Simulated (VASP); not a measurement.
# P (P4/mmm) in VASP: single point with PBE

Aim: the single point of P with PBE.

All numbers are computed with VASP 6.6.1; they aren't measurements. Logs are shortened: lines on timing, memory, paths and dates and some standing lists are left out, and cuts for length are marked.

**1. The cell of the first run**

Symmetry: P4/mmm, No. 123, tetragonal system. Conventional cell: a = 3.644 Å, b = 3.644 Å, c = 3.658 Å, α = 90.00°, β = 90.00°, γ = 90.00°. Within 3.4 Å of P (site symmetry mmm) lie 8 P at 2.58 Å. P (site symmetry 4/mmm) has 8 P at 2.58 Å within 3.4 Å.

The cell was generated, and may not be a known phase.

**2. Single point, PBE**

INCAR reads:

```
  ALGO = Normal
  EDIFF = 1E-6
  ENCUT = 520
  GGA = PE
  ISIF = 2
  ISMEAR = 0
  LASPH = True
  LCHARG = True
  LELF = True
  LREAL = False
  LVHAR = True
  LWAVE = False
  NBANDS = 14
  NELM = 80
  PREC = Accurate
  SIGMA = 0.1
```

KPOINTS reads:

```
k-points
0
Gamma
  14 14 12
```

POSCAR reads:

```
P
1.0
    3.6438404489      0.0000000000      0.0000000000
    0.0000000000      3.6438404489      0.0000000000
    0.0000000000      0.0000000000      3.6584951320
P
3
Direct
    0.0000000000      0.5000000000      0.5000000000
    0.5000000000      0.0000000000      0.5000000000
    0.5000000000      0.5000000000      0.0000000000
```

Potentials or basis: VASP PAW PBE potentials, release 64 (P).

Command:

```console
cat potpaw_PBE.64/P/POTCAR > POTCAR
mpirun -np 1 vasp_std > vasp.out
```

OUTCAR:

```text
EDIFF = 1E-6
   ENCUT = 520
   GGA = PE
   ISIF = 2
   ISMEAR = 0
   LASPH = True
   LREAL = False
   NELM = 80
   PREC = Accurate

 ion  position               nearest neighbor table
   1  0.000  0.500  0.500-   2 2.58   2 2.58   2 2.58   2 2.58   3 2.58   3 2.58   3 2.58   3 2.58

   2  0.500  0.000  0.500-   1 2.58   1 2.58   1 2.58   1 2.58   3 2.58   3 2.58   3 2.58   3 2.58

   3  0.500  0.500  0.000-   1 2.58   2 2.58   1 2.58   2 2.58   2 2.58   2 2.58   1 2.58   1 2.58

  LATTYP: Found a simple tetragonal cell.
 ALAT       =     3.6438404489
 C/A-ratio  =     1.0040217686

  Lattice vectors:

 A1 = (   3.6438404489,   0.0000000000,   0.0000000000)
 A2 = (   0.0000000000,   3.6438404489,   0.0000000000)
 A3 = (   0.0000000000,   0.0000000000,   3.6584951320)

Analysis of symmetry for initial positions (statically):
=====================================================================
 Subroutine PRICEL returns:
 Original cell was already a primitive cell.

 Routine SETGRP: Setting up the symmetry group for a
 simple tetragonal supercell.

 Subroutine GETGRP returns: Found 16 space group operations
 (whereof 16 operations were pure point group operations)
 out of a pool of 16 trial point group operations.

The static configuration has the point symmetry D_4h.

Analysis of symmetry for dynamics (positions and initial velocities):
=====================================================================
 Subroutine PRICEL returns:
 Original cell was already a primitive cell.

 Routine SETGRP: Setting up the symmetry group for a
 simple tetragonal supercell.

 Subroutine GETGRP returns: Found 16 space group operations
 (whereof 16 operations were pure point group operations)
 out of a pool of 16 trial point group operations.

The dynamic configuration has the point symmetry D_4h.

 Subroutine INISYM returns: Found 16 space group operations
 (whereof 16 operations are pure point group operations),
 and found     1 'primitive' translations

----------------------------------------------------------------------------------------

                                     Primitive cell

  volume of cell :      48.5759

  direct lattice vectors                    reciprocal lattice vectors
     3.643840449  0.000000000  0.000000000     0.274435726  0.000000000  0.000000000
     0.000000000  3.643840449  0.000000000     0.000000000  0.274435726  0.000000000
     0.000000000  0.000000000  3.658495132     0.000000000  0.000000000  0.273336430

  length of vectors
     3.643840449  3.643840449  3.658495132     0.274435726  0.274435726  0.273336430

  position of ions in fractional coordinates (direct lattice)
     0.000000000  0.500000000  0.500000000
     0.500000000  0.000000000  0.500000000
     0.500000000  0.500000000  0.000000000

  ion indices of the primitive-cell ions
   primitive index   ion index
                 1           1
                 2           2
                 3           3

----------------------------------------------------------------------------------------

 KPOINTS: k-points

Automatic generation of k-mesh.
 Grid dimensions read from file:
 generate k-points for:   14   14   12

 Generating k-lattice:

  Cartesian coordinates                     Fractional coordinates (reciprocal lattice)
     0.019602552  0.000000000  0.000000000     0.071428571  0.000000000  0.000000000
     0.000000000  0.019602552  0.000000000     0.000000000  0.071428571  0.000000000
     0.000000000  0.000000000  0.022778036     0.000000000  0.000000000  0.083333333

  Length of vectors
     0.019602552  0.019602552  0.022778036

  Shift w.r.t. Gamma in fractional coordinates (k-lattice)
     0.000000000  0.000000000  0.000000000

 Subroutine IBZKPT returns following result:
 ===========================================

 Found    252 irreducible k-points:

 Following reciprocal coordinates:
            Coordinates               Weight
  0.000000  0.000000  0.000000      1.000000
  0.071429  0.000000  0.000000      4.000000
  0.142857  0.000000  0.000000      4.000000
  0.214286  0.000000  0.000000      4.000000
  0.285714  0.000000  0.000000      4.000000
  0.357143  0.000000  0.000000      4.000000
[... 16 lines left out ...]
  0.285714  0.214286  0.000000      8.000000
  0.357143  0.214286  0.000000      8.000000
 [... further k-points ...]
   k-points           NKPTS =    252   k-points in BZ     NKDIM =    252   number of bands    NBANDS=     14
   number of dos      NEDOS =    301   number of ions     NIONS =      3
   total plane-waves  NPLWV =  21952
   dimension x,y,z NGX =    28 NGY =   28 NGZ =   28
   dimension x,y,z NGXF=    56 NGYF=   56 NGZF=   56
   ions per type =               3
   NGX,Y,Z   is equivalent  to a cutoff of  12.77, 12.77, 12.72 a.u.
   NGXF,Y,Z  is equivalent  to a cutoff of  25.55, 25.55, 25.45 a.u.
 SYSTEM =  unknown system
   PREC   = accura    normal or accurate (medium, high low for compatibility)
   ISTART =      0    job   : 0-new  1-cont  2-samecut
   ICHARG =      2    charge: 1-file 2-atom 10-const
   ISPIN  =      1    spin polarized calculation?
   LNONCOLLINEAR =      F non collinear calculations
   LSORBIT =      F    spin-orbit coupling
   LASPH  =      T    aspherical Exc in radial PAW
   ENCUT  =  520.0 eV  38.22 Ry    6.18 a.u.   6.78  6.78  6.80*2*pi/ulx,y,z
   NELM   =     80;   NELMIN=  2; NELMDL= -5     # of ELM steps
   EDIFF  = 0.1E-05   stopping-criterion for ELM
   LREAL  =      F    real-space projection
   EDIFFG = 0.1E-04   stopping-criterion for IOM
   NSW    =      0    number of steps for IOM
   IBRION =     -1    ionic relax: 0-MD 1-quasi-New 2-CG
   NFREE  =      0    steps in history (QN), initial steepest desc. (CG)
   ISIF   =      2    stress and relaxation
   ISYM   =      2    0-nonsym 1-usesym 2-fastsym
   POTIM  = 0.5000    time-step for ionic-motion
   TEBEG  =    0.0;   TEEND  =   0.0 temperature during run
   PSTRESS=    0.0 pullay stress
   NELECT =      15.0000    total number of electrons
   NUPDOWN=      -1.0000    fix difference up-down
   EMIN   =  10.00;   EMAX   =-10.00  energy-range for DOS
   EFERMI =   0.00;   METHOD = LEGACY
   ISMEAR =     0;   SIGMA  =   0.10  broadening in eV -4-tet -1-fermi 0-gaus
   EFERMI_NEDOS =   21; number of points for ismear=-14 and -15
   IALGO  =     38    algorithm
   IMIX   =      4    mixing-type and parameters
     AMIX     =   0.40;   BMIX     =  1.00
     AMIX_MAG =   1.60;   BMIX_MAG =  1.00
  volume/ion in A,a.u.               =      16.19       109.27
  Fermi-wavevector in a.u.,A,eV,Ry     =   1.106534  2.091047 16.659218  1.224418
  Thomas-Fermi vector in A             =   2.243036
   LORBIT       =      0    0 simple, 1 ext, 2 COOP (PROOUT), +10 PAW based schemes
   GGA     = PE    functional components
   LHFCALC =     F    Hartree Fock is set to
   AEXX    =    0.0000 exact exchange contribution
   IVDW    =     0    specifies the selected vdW correction
   LEPSILON=     F    determine dielectric tensor
   LRPA    =     F    only Hartree local field effects (RPA)
 non-spin polarized calculation
 Gauss-broadening in eV      SIGMA  =   0.10
  energy-cutoff  :      520.00
  volume of cell :       48.58
 maximum number of plane-waves:      1340
 NGX is ok and might be reduce to    28

 number of electron      15.0000007 magnetization

 Free energy of the ion-electron system (eV)
  ---------------------------------------------------
  ext. energy  EPLUGINS =         0.00000000
  ---------------------------------------------------
  free energy    TOTEN  =       -14.47210513 eV

  energy without entropy =      -14.46602156  energy(sigma->0) =      -14.46906334

 E-fermi :   8.3550     XC(G=0): -10.7074

 val. band max:        8.3517673529   @ k =   0.2857   0.0714   0.5000
 cond. band min:       8.3663757008   @ k =   0.5000   0.0000   0.2500
 fundamental gap:      0.0146083478
 Fermi energy:         8.3550209685

 k-point     1 :       0.0000    0.0000    0.0000
  band No.  band energies     occupation
      1      -7.7418      2.00000
      2       1.5700      2.00000
      3       1.6379      2.00000
      4       2.6112      2.00000
      5       2.6633      2.00000
      6       2.6633      2.00000
      7       8.8967      0.00000
      8      10.3873      0.00000
      9      10.3903      0.00000
     10      10.3903      0.00000
     11      13.8192      0.00000
     12      13.8309      0.00000
     13      13.8309      0.00000
     14      14.5361      0.00000

 k-point     2 :       0.0714    0.0000    0.0000
  band No.  band energies     occupation
      1      -7.6928      2.00000
      2       0.8911      2.00000
      3       1.6212      2.00000
      4       2.6552      2.00000
      5       2.7073      2.00000
      6       3.3578      2.00000
      7       9.0748      0.00000
      8      10.1690      0.00000
      9      10.1950      0.00000
     10      10.2050      0.00000
     11      13.2648      0.00000
     12      13.2702      0.00000
     13      13.5370      0.00000
     14      14.5760      0.00000

 k-point     3 :       0.1429    0.0000    0.0000
  band No.  band energies     occupation
      1      -7.5468      2.00000
      2      -0.1728      2.00000
      3       1.7195      2.00000
      4       2.7857      2.00000
      5       2.8378      2.00000
      6       4.3107      2.00000
      7       9.6081      0.00000
      8       9.6184      0.00000
      9       9.6495      0.00000
     10       9.6728      0.00000
     11      12.8070      0.00000
     12      12.8183      0.00000
     13      12.8578      0.00000
     14      14.6945      0.00000
[... 324 lines left out ...]
 k-point    23 :       0.2857    0.2143    0.0000
  band No.  band energies     occupation
      1      -6.5472      2.00000
      2      -1.9510      2.00000
      3      -0.3618      2.00000
      4       3.6770      2.00000
      5       4.2816      2.00000
      6       5.3649      2.00000
      7       7.9092      2.00000
      8       8.1412      1.99750
      9       9.6489      0.00000
     10      10.2012      0.00000
     11      10.8052      0.00000
     12      12.6538      0.00000
     13      13.4346      0.00000
     14      17.4629      0.00000

 k-point    24 :       0.3571    0.2143    0.0000
  band No.  band energies     occupation
      1      -6.1603      2.00000
      2      -2.7359      2.00000
      3      -0.1755      2.00000
      4       4.0073      2.00000
      5       4.2564      2.00000
      6       4.9680      2.00000
      7       7.5342      2.00000
      8       8.3927      0.59423
      9       9.3106      0.00000
     10      10.1351      0.00000
     11      10.9424      0.00000
     12      12.6614      0.00000
     13      14.1719      0.00000
     14      16.9961      0.00000

 [... further k-points ...]
[... 5 lines left out ...]
  --------------------------------------------------------------------------------------
  -------------------------------------------------------------------------------------
  Total       -0.0459421     -0.0459421     -0.0553796      0.0000000      0.0000000      0.0000000
  in kB       -1.5153061     -1.5153061     -1.8265828      0.0000000      0.0000000      0.0000000
  external PRESSURE =      -1.6190650 kB  Pullay stress =       0.0000000 kB

 VOLUME and BASIS-vectors are now :
 -----------------------------------------------------------------------------
  energy-cutoff  :      520.00
  volume of cell :       48.58
      direct lattice vectors                 reciprocal lattice vectors
     3.643840449  0.000000000  0.000000000     0.274435726  0.000000000  0.000000000
     0.000000000  3.643840449  0.000000000     0.000000000  0.274435726  0.000000000
     0.000000000  0.000000000  3.658495132     0.000000000  0.000000000  0.273336430

 POSITION                                       TOTAL-FORCE (eV/Angst)
 -----------------------------------------------------------------------------------
      0.00000      1.82192      1.82925         0.000000      0.000000      0.000000
      1.82192      0.00000      1.82925         0.000000      0.000000      0.000000
      1.82192      1.82192      0.00000         0.000000      0.000000      0.000000
 -----------------------------------------------------------------------------------
    total drift:                               -0.000000      0.000000      0.000000

  FREE ENERGIE OF THE ION-ELECTRON SYSTEM (eV)
  ---------------------------------------------------
  free  energy   TOTEN  =       -14.4721051274 eV

  energy  without entropy=      -14.4660215579  energy(sigma->0) =      -14.46906334
```

It took 2.8 min on 1 thread of Intel Xeon 8259CL, shared host; peak memory 0.24 GiB.

What came out:

* Free energy: -14.4721 eV
* Pressure: -0.2 GPa
* Band gap on the k mesh: zero (an odd number of electrons rules out a gap without spin polarisation)

Levels at points of the mesh, in eV from the Fermi level:
| k point | band 5 | band 6 | band 7 | band 8 | band 9 | band 10 |
| --- | --- | --- | --- | --- | --- | --- |
| (0.00, 0.00, 0.00) | -5.69 | -5.69 | 0.54 | 2.03 | 2.04 | 2.04 |
| (0.50, 0.00, 0.00) | -4.29 | -1.75 | -1.71 | -1.19 | -0.89 | 0.75 |
| (0.50, 0.50, 0.00) | -2.42 | -2.04 | -1.18 | -1.18 | 0.32 | 0.32 |
| (0.00, 0.00, 0.50) | -4.32 | -1.71 | -1.71 | -1.15 | -0.88 | 0.75 |
| (0.50, 0.00, 0.50) | -2.39 | -1.96 | -1.16 | -1.15 | 0.37 | 0.38 |
| (0.50, 0.50, 0.50) | -6.20 | -6.17 | -6.17 | 1.08 | 6.41 | 6.51 |

Caveat: an odd number of electrons without spin polarisation forces a metal; a magnetic or distorted state may lie lower.
